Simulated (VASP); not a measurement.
Here is a VASP 6.6.1 calculation.

Contents of INCAR:

```
PREC = Accurate ; ENCUT = 520
EDIFF = 1E-6 ; ISMEAR = 0
SIGMA = 0.1 ; LREAL = F
LASPH = T ; NELM = 80
ALGO = Normal ; ISIF = 2
LWAVE = F ; LCHARG = T
GGA = PE ; LELF = T
LVHAR = T ; NBANDS = 36
```

KPOINTS

```
Automatic mesh
0
Gamma
  8 8 8
```

Contents of POSCAR:

```
CoSi
1.0
    4.5738773796      0.0000000000      0.0000000000
    0.0000000000      4.5738773796      0.0000000000
    0.0000000000      0.0000000000      4.5738773796
Co Si
4 4
Direct
    0.1380973526      0.1380973526      0.1380973526
    0.3619026474      0.8619026474      0.6380973526
    0.6380973526      0.3619026474      0.8619026474
    0.8619026474      0.6380973526      0.3619026474
    0.8410214933      0.8410214933      0.8410214933
    0.6589785067      0.1589785067      0.3410214933
    0.3410214933      0.6589785067      0.1589785067
    0.1589785067      0.3410214933      0.6589785067
```

Potentials or basis: VASP PAW PBE potentials, release 64 (Co, Si).

The run is started by

```sh
$ cat potpaw_PBE.64/Co/POTCAR potpaw_PBE.64/Si/POTCAR > POTCAR
$ mpirun -np 1 vasp_std > vasp.out
```

(1) What does it give for the largest force?

(2) Predict the band gap on the k mesh.

(3) Predict the pressure.

## Answers

(1) 0.006 eV/Å.

(2) zero (bands 26 and 27 overlap by 0.18 eV).

(3) -16.2 GPa.

Caveat: the cell stands under tension.

Cost: the PBE single point behind this (8 atoms in its input) took 81 s of wall time on one MPI rank of AMD EPYC 9R45 (Zen 5). The host was shared with other jobs, which can slow a run.
